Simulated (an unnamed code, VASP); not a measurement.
Two plane-wave programs on CdGaAsS

```
CELL_PARAMETERS angstrom
4.12208 0.00000 0.00000
0.00000 6.71709 0.00000
0.00000 0.00000 13.98430
ATOMIC_POSITIONS crystal
Cd 0.50000 0.99204 0.99753
Cd 0.00000 0.47361 0.07952
Cd 0.00000 0.97361 0.26093
Cd 0.50000 0.49204 0.34292
S 0.50000 0.60694 0.99367
S 0.00000 0.09885 0.09096
S 0.00000 0.59885 0.24948
S 0.50000 0.10694 0.34677
Ga 0.50000 0.00896 0.50823
Ga 0.00000 0.52143 0.59362
Ga 0.00000 0.02143 0.74682
Ga 0.50000 0.50896 0.83222
As 0.50000 0.64207 0.51408
As 0.00000 0.14811 0.58132
As 0.00000 0.64811 0.75912
As 0.50000 0.14207 0.82637
```

Alike in both runs: functional PBEsol; k mesh 6 × 4 × 2; occupations gaussian, width 0.03 eV; no spin polarisation.

The unnamed code relaxed the structure, and its values are those at the end. VASP's run is a single point on that final structure, the one shown.

|  | VASP | unnamed code |
| --- | --- | --- |
| version | VASP 6.6.1 | unnamed code |
| potentials or method | VASP PAW PBE potentials, release 64 (Cd, S, Ga_d, As), cutoff 400 eV | scalar-relativistic, plane waves, PAW |
| valence electrons in the cell | 144 | 216 |

```tsv
	VASP	unnamed code	unnamed code less VASP
gap on the k mesh at the Fermi level (eV)	0.40	0.39	-0.004
least direct gap on the mesh (eV)	0.40	0.39	-0.004
rms of the force components (eV/Å)	0.009	0.002	-0.0076
```

VASP's potentials were made for PBE, not for PBEsol, and the unnamed code warns of the same on its side. VASP's potentials hold 144 valence electrons a cell and the unnamed code's 216, so a difference there can come from the potentials and not from the codes. The unnamed code's warnings: structure snapped to symmetry.

Cost of the runs:

- unnamed code: 102 s of wall time on 6 threads of an Intel Xeon Platinum 8259CL (Skylake/Cascade Lake), started by `dft run input.yaml --threads 6 --pin off --max-ram 17408MiB --backend cpu --events-out ev --progress --plain --runs-dir out`.

Each time is that of a single run on a host shared with other jobs, which can slow it. The unnamed code's time covers its whole relaxation, of 5 steps. The unnamed code was a development build.
